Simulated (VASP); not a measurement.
A run of VASP 6.6.1 is set up as follows.

File INCAR:

```
SYSTEM = ZrC
PREC = Accurate ; ENCUT = 600
EDIFF = 1E-7 ; ISMEAR = 0
SIGMA = 0.1 ; LREAL = .FALSE.
LASPH = .TRUE. ; NELM = 120
ALGO = Normal ; ISIF = 3
LWAVE = .FALSE. ; LCHARG = .FALSE.
GGA = PE ; IBRION = 2
NSW = 100 ; EDIFFG = -0.002
GGA_COMPAT = .FALSE. ; NELMIN = 4
```

Contents of KPOINTS:

```
regular mesh
0
G
  16 16 16
  0 0 0
```

POSCAR

```
ZrC
1.0
    0.0000000000      2.3502110000      2.3502110000
    2.3502110000      0.0000000000      2.3502110000
    2.3502110000      2.3502110000      0.0000000000
Zr C
1 1
Direct
    0.5000000000      0.5000000000      0.5000000000
    0.0000000000      0.0000000000      0.0000000000
```

Potentials or basis: VASP PAW PBE potentials, release 64 (Zr_sv, C).

Launch:

```sh
$ cat potpaw_PBE.64/Zr_sv/POTCAR potpaw_PBE.64/C/POTCAR > POTCAR
$ mpirun -np 1 vasp_std > vasp.out
```

**Question.** Predict the band gap on the k mesh.

**Answer.** Zero (bands 8 and 9 overlap by 1.30 eV).

**Question.** Predict the relaxed volume.

**Answer.** 13.06 Å³/atom.

**Question.** What does it give for the space group after relaxing (to 0.1 Å)?

**Answer.** Fm-3m (No. 225).

**Question.** Estimate the relaxed cell.

**Answer.** a = 3.330 Å, b = 3.330 Å, c = 3.330 Å, α = 60.00°, β = 60.00°, γ = 60.00°.

The path:
| step | energy change (eV) | largest force (eV/Å) | pressure (GPa) | volume (Å³) |
| --- | --- | --- | --- | --- |
| 1 | 0.0000 | 0.0000 | 1.35 | 25.96 |
| 2 | 0.0011 | 0.0000 | -2.12 | 26.37 |
| 3 | -0.0006 | 0.0000 | 0.01 | 26.12 |

PBE usually gives volumes a little too large and moduli too small. Zero-point motion and thermal expansion aren't in these numbers.

The PBE cell relaxation behind this (2 atoms in its input) took 4.4 min (wall time) on one MPI rank of Intel Xeon 8259CL. The host was shared, so the time is rough.
